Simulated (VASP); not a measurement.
# Cd7S8 (a cell with a defect) in VASP: single point with PBEsol

Aim: the single point of Cd7S8 (a cell with a defect) with PBEsol.

Everything below comes from runs of VASP 6.6.1. Logs are shortened: lines on timing, memory, paths and dates and some standing lists are left out, and cuts for length are marked.

## (1) The cell of the first run

The cell holds a defect, 15 atoms: a = 8.237 Å, b = 8.237 Å, c = 8.237 Å, α = 60.00°, β = 60.00°, γ = 60.00°.

## (2) Single point, PBEsol

The input, INCAR:

```
SYSTEM = Cd7S8
ALGO = Normal
EDIFF = 1E-6
ENCUT = 520
GGA = PS
ISIF = 2
ISMEAR = 0
KPAR = 2
LASPH = .True.
LCHARG = .False.
LREAL = Auto
LWAVE = .False.
NBANDS = 79
NELECT = 134.0
NELM = 80
PREC = Accurate
SIGMA = 0.05
```

The input, KPOINTS:

```
k-points
0
Gamma
  4 4 4
  0 0 0
```

The input, POSCAR:

```
Cd7S8
1.0
   -5.8241960529      5.8241960529      0.0000000000
   -5.8241960529      0.0000000000      5.8241960529
    0.0000000000      5.8241960529      5.8241960529
Cd S
7 8
Direct
   -0.0989817298      0.4939462844     -0.0060537110
    0.4901825890      0.0305759797      0.0192362172
    0.4901825890      0.5192362126      0.5305759751
    0.0124652397     -0.0482538701      0.0041827232
    0.0124653256      0.5041826328      0.4517462112
    0.5257052600     -0.0114102443      0.4885897511
   -0.0026789105     -0.0015649370      0.4984350584
    0.5575900039      0.6606191593      0.1606191638
    0.1287377680      0.5895306354      0.0895306400
    0.6437525396      0.1467117508      0.1183061136
    0.6437526254      0.6183061949      0.6467116604
    0.1068599845      0.1279708810      0.1187115773
    0.1068598987      0.6187116586      0.6279709623
    0.6179257132      0.1357692105      0.6357692060
    0.1401808924      0.1156684964      0.6156684918
```

Potentials or basis: VASP PAW PBE potentials, release 64 (Cd, S).

Run with:

```
$ cat potpaw_PBE.64/Cd/POTCAR potpaw_PBE.64/S/POTCAR > POTCAR
$ mpirun -np 2 vasp_std > vasp.out
```

OUTCAR:

```text
SYSTEM = Cd7S8
   EDIFF = 1E-6
   ENCUT = 520
   GGA = PS
   ISIF = 2
   ISMEAR = 0
   LASPH = .True.
   LREAL = Auto
   NELECT = 134.0
   NELM = 80
   PREC = Accurate

 ion  position               nearest neighbor table
   1  0.901  0.494  0.994-   8 2.43  13 2.56  12 2.56   9 2.89
   2  0.490  0.031  0.019-  10 2.49   8 2.52  14 2.59  12 2.61
   3  0.490  0.519  0.531-  11 2.49   8 2.52  14 2.59  13 2.61
   4  0.012  0.952  0.004-   9 2.46  10 2.54  12 2.61  15 2.63   5 3.69
   5  0.012  0.504  0.452-   9 2.46  11 2.54  13 2.61  15 2.63   4 3.69
   6  0.526  0.989  0.489-  11 2.50  10 2.50  15 2.59  14 2.61
   7  0.997  0.998  0.498-  15 2.54  14 2.56  13 2.56  12 2.56
   8  0.558  0.661  0.161-   1 2.43   3 2.52   2 2.52
   9  0.129  0.590  0.090-   4 2.46   5 2.46   1 2.89
  10  0.644  0.147  0.118-   2 2.49   6 2.50   4 2.54
  11  0.644  0.618  0.647-   3 2.49   6 2.50   5 2.54
  12  0.107  0.128  0.119-   7 2.56   1 2.56   2 2.61   4 2.61
  13  0.107  0.619  0.628-   7 2.56   1 2.56   3 2.61   5 2.61
  14  0.618  0.136  0.636-   7 2.56   3 2.59   2 2.59   6 2.61
  15  0.140  0.116  0.616-   7 2.54   6 2.59   5 2.63   4 2.63

  LATTYP: Found a face centered cubic cell.
 ALAT       =    11.6483921058

  Lattice vectors:

 A1 = (  -5.8241960529,   5.8241960529,   0.0000000000)
 A2 = (  -5.8241960529,   0.0000000000,   5.8241960529)
 A3 = (   0.0000000000,   5.8241960529,   5.8241960529)

Analysis of symmetry for initial positions (statically):
=====================================================================
 Subroutine PRICEL returns:
 Original cell was already a primitive cell.

 Routine SETGRP: Setting up the symmetry group for a
 face centered cubic supercell.

 Subroutine GETGRP returns: Found  2 space group operations
 (whereof  1 operations were pure point group operations)
 out of a pool of 48 trial point group operations.

The static configuration has the point symmetry C_1 .
 The point group associated with its full space group is C_1h.

Analysis of symmetry for dynamics (positions and initial velocities):
=====================================================================
 Subroutine PRICEL returns:
 Original cell was already a primitive cell.

 Routine SETGRP: Setting up the symmetry group for a
 face centered cubic supercell.

 Subroutine GETGRP returns: Found  2 space group operations
 (whereof  1 operations were pure point group operations)
 out of a pool of 48 trial point group operations.

The dynamic configuration has the point symmetry C_1 .
 The point group associated with its full space group is C_1h.

 Subroutine INISYM returns: Found  2 space group operations
 (whereof  1 operations are pure point group operations),
 and found     1 'primitive' translations

----------------------------------------------------------------------------------------

                                     Primitive cell

  volume of cell :     395.1281

  direct lattice vectors                    reciprocal lattice vectors
    -5.824196053  5.824196053  0.000000000    -0.085848758  0.085848758 -0.085848758
    -5.824196053  0.000000000  5.824196053    -0.085848758 -0.085848758  0.085848758
     0.000000000  5.824196053  5.824196053     0.085848758  0.085848758  0.085848758

  length of vectors
     8.236657048  8.236657048  8.236657048     0.148694411  0.148694411  0.148694411

  position of ions in fractional coordinates (direct lattice)
     0.901018270  0.493946284  0.993946289
     0.490182589  0.030575980  0.019236217
     0.490182589  0.519236213  0.530575975
     0.012465240  0.951746130  0.004182723
     0.012465326  0.504182633  0.451746211
     0.525705260  0.988589756  0.488589751
     0.997321089  0.998435063  0.498435058
     0.557590004  0.660619159  0.160619164
     0.128737768  0.589530635  0.089530640
     0.643752540  0.146711751  0.118306114
     0.643752625  0.618306195  0.646711660
     0.106859984  0.127970881  0.118711577
     0.106859899  0.618711659  0.627970962
     0.617925713  0.135769211  0.635769206
     0.140180892  0.115668496  0.615668492

  ion indices of the primitive-cell ions
   primitive index   ion index
                 1           1
                 2           2
                 3           3
                 4           4
                 5           5
                 6           6
                 7           7
                 8           8
                 9           9
                10          10
                11          11
                12          12
                13          13
                14          14
                15          15

----------------------------------------------------------------------------------------

 KPOINTS: k-points

Automatic generation of k-mesh.
 Grid dimensions read from file:
 generate k-points for:    4    4    4

 Generating k-lattice:

  Cartesian coordinates                     Fractional coordinates (reciprocal lattice)
    -0.021462190  0.021462190 -0.021462190     0.250000000  0.000000000  0.000000000
    -0.021462190 -0.021462190  0.021462190     0.000000000  0.250000000  0.000000000
     0.021462190  0.021462190  0.021462190     0.000000000  0.000000000  0.250000000

  Length of vectors
     0.037173603  0.037173603  0.037173603

  Shift w.r.t. Gamma in fractional coordinates (k-lattice)
     0.000000000  0.000000000  0.000000000

 Subroutine IBZKPT returns following result:
 ===========================================

 Found     24 irreducible k-points:

 Following reciprocal coordinates:
            Coordinates               Weight
  0.000000  0.000000  0.000000      1.000000
  0.250000  0.000000  0.000000      2.000000
  0.000000  0.250000  0.000000      4.000000
  0.250000  0.250000  0.250000      2.000000
  0.500000  0.000000  0.000000      1.000000
  0.000000  0.500000  0.000000      2.000000
[... 16 lines left out ...]
 -0.250000  0.500000  0.250000      4.000000
  0.500000  0.250000 -0.250000      2.000000
   k-points           NKPTS =     24   k-points in BZ     NKDIM =     24   number of bands    NBANDS=     79
   number of dos      NEDOS =    301   number of ions     NIONS =     15
   total plane-waves  NPLWV = 262144
   dimension x,y,z NGX =    64 NGY =   64 NGZ =   64
   dimension x,y,z NGXF=   128 NGYF=  128 NGZF=  128
   ions per type =               7   8
   NGX,Y,Z   is equivalent  to a cutoff of  12.92, 12.92, 12.92 a.u.
   NGXF,Y,Z  is equivalent  to a cutoff of  25.84, 25.84, 25.84 a.u.
 SYSTEM =  Cd7S8
   PREC   = accura    normal or accurate (medium, high low for compatibility)
   ISTART =      0    job   : 0-new  1-cont  2-samecut
   ICHARG =      2    charge: 1-file 2-atom 10-const
   ISPIN  =      1    spin polarized calculation?
   LNONCOLLINEAR =      F non collinear calculations
   LSORBIT =      F    spin-orbit coupling
   LASPH  =      T    aspherical Exc in radial PAW
   ENCUT  =  520.0 eV  38.22 Ry    6.18 a.u.  15.31 15.31 15.31*2*pi/ulx,y,z
   NELM   =     80;   NELMIN=  2; NELMDL= -5     # of ELM steps
   EDIFF  = 0.1E-05   stopping-criterion for ELM
   LREAL  =      T    real-space projection
   EDIFFG = 0.1E-04   stopping-criterion for IOM
   NSW    =      0    number of steps for IOM
[... 5 lines left out ...]
   TEBEG  =    0.0;   TEEND  =   0.0 temperature during run
   PSTRESS=    0.0 pullay stress
   NELECT =     134.0000    total number of electrons
   NUPDOWN=      -1.0000    fix difference up-down
   EMIN   =  10.00;   EMAX   =-10.00  energy-range for DOS
   EFERMI =   0.00;   METHOD = LEGACY
   ISMEAR =     0;   SIGMA  =   0.05  broadening in eV -4-tet -1-fermi 0-gaus
   EFERMI_NEDOS =   21; number of points for ismear=-14 and -15
   IALGO  =     38    algorithm
   IMIX   =      4    mixing-type and parameters
     AMIX     =   0.40;   BMIX     =  1.00
     AMIX_MAG =   1.60;   BMIX_MAG =  1.00
  volume/ion in A,a.u.               =      26.34       177.76
  Fermi-wavevector in a.u.,A,eV,Ry     =   1.141643  2.157393 17.733147  1.303350
  Thomas-Fermi vector in A             =   2.278343
   LORBIT       =      0    0 simple, 1 ext, 2 COOP (PROOUT), +10 PAW based schemes
   GGA     = PS    functional components
   LHFCALC =     F    Hartree Fock is set to
   AEXX    =    0.0000 exact exchange contribution
   IVDW    =     0    specifies the selected vdW correction
   LEPSILON=     F    determine dielectric tensor
   LRPA    =     F    only Hartree local field effects (RPA)
 non-spin polarized calculation
 Gauss-broadening in eV      SIGMA  =   0.05
  energy-cutoff  :      520.00
  volume of cell :      395.13
 maximum number of plane-waves:     10777
 NGX is ok and might be reduce to    64

 number of electron     134.0000001 magnetization

 Free energy of the ion-electron system (eV)
  ---------------------------------------------------
  ext. energy  EPLUGINS =         0.00000000
  ---------------------------------------------------
  free energy    TOTEN  =       -47.31706643 eV

  energy without entropy =      -47.31706643  energy(sigma->0) =      -47.31706643

 E-fermi :   1.3883     XC(G=0):  -9.2013

 val. band max:        1.1526729048   @ k =   0.0000   0.0000   0.0000
 cond. band min:       1.9044655781   @ k =   0.0000   0.0000   0.0000
 fundamental gap:      0.7517926732
 Fermi energy:         1.3883092888

 k-point     1 :       0.0000    0.0000    0.0000
  band No.  band energies     occupation
      1     -11.4408      2.00000
      2     -11.0915      2.00000
      3     -11.0718      2.00000
      4     -10.9845      2.00000
      5     -10.6757      2.00000
      6     -10.5576      2.00000
[... 71 lines left out ...]
     78       6.6096      0.00000
     79       7.1311      0.00000
[... 1884 lines left out ...]
     78       6.0965      0.00000
     79       6.2487      0.00000

------------------------ aborting loop because EDIFF is reached ----------------------------------------

  FORCE on cell =-STRESS in cart. coord.  units (eV):
  Direction    XX          YY          ZZ          XY          YZ          ZX
  --------------------------------------------------------------------------------------
  -------------------------------------------------------------------------------------
  Total        8.5332459      8.5332459      8.9324481      0.7441384     -0.3064482      0.3064477
  in kB       34.6008599     34.6008599     36.2195568      3.0173546     -1.2425953      1.2425932
  external PRESSURE =      35.1404255 kB  Pullay stress =       0.0000000 kB

 VOLUME and BASIS-vectors are now :
 -----------------------------------------------------------------------------
  energy-cutoff  :      520.00
  volume of cell :      395.13
      direct lattice vectors                 reciprocal lattice vectors
    -5.824196053  5.824196053  0.000000000    -0.085848758  0.085848758 -0.085848758
    -5.824196053  0.000000000  5.824196053    -0.085848758 -0.085848758  0.085848758
     0.000000000  5.824196053  5.824196053     0.085848758  0.085848758  0.085848758

 POSITION                                       TOTAL-FORCE (eV/Angst)
 -----------------------------------------------------------------------------------
     -8.12455     11.03665      8.66578        -0.559453      0.559453      0.262383
     -3.03300      2.96696      0.29012         0.004183      0.058205     -0.049300
     -5.87905      5.94510      6.11431        -0.058205     -0.004183     -0.049300
     -5.61576      0.09696      5.56752         0.049542     -0.095891      0.024828
     -3.00906      2.70366      5.56752         0.095891     -0.049542      0.024828
     -8.81955      5.90745      8.60338         0.021867     -0.021867     -0.038198
    -11.62368      8.71158      8.71807         0.006017     -0.006017      0.040585
     -7.09509      4.18299      4.78305         0.198997     -0.198997     -0.114136
     -4.18334      1.27124      3.95499         0.153033     -0.153033     -0.046296
     -4.60382      4.43838      1.54352         0.017012     -0.070454      0.039089
     -7.35048      7.51592      7.36771         0.070454     -0.017012      0.039089
     -1.36770      1.31377      1.43673         0.027971      0.055939     -0.074250
     -4.22587      4.27980      7.26092        -0.055939     -0.027971     -0.074250
     -4.38967      7.30176      4.49359         0.025457     -0.025457     -0.013945
     -1.49012      4.40222      4.25945         0.003173     -0.003173      0.028874
 -----------------------------------------------------------------------------------
    total drift:                                0.001754      0.001603     -0.001574

  FREE ENERGIE OF THE ION-ELECTRON SYSTEM (eV)
  ---------------------------------------------------
  free  energy   TOTEN  =       -47.3170664301 eV

  energy  without entropy=      -47.3170664301  energy(sigma->0) =      -47.31706643
```

It took 6.6 min on 2 MPI ranks of Intel Xeon 6975P-C (Granite Rapids), shared host; peak memory 0.82 GiB.

Results:

- Free energy: -47.3171 eV
- Largest force: 0.834 eV/Å

Forces in eV/Å, atoms in the order of the input:
```
Cd  -0.559  0.559  0.262
Cd   0.004  0.058 -0.049
Cd  -0.058 -0.004 -0.049
Cd   0.050 -0.096  0.025
Cd   0.096 -0.050  0.025
Cd   0.022 -0.022 -0.038
Cd   0.006 -0.006  0.041
S    0.199 -0.199 -0.114
S    0.153 -0.153 -0.046
S    0.017 -0.070  0.039
S    0.070 -0.017  0.039
S    0.028  0.056 -0.074
S   -0.056 -0.028 -0.074
S    0.025 -0.025 -0.014
S    0.003 -0.003  0.029
```

Caveat: the cell carries a net charge on a neutralising background, which shifts energy and pressure; the cell is charged against a uniform background, so pressure and absolute levels hang on convention; the PAW data sets were made with another functional, which shifts forces and pressure a little.
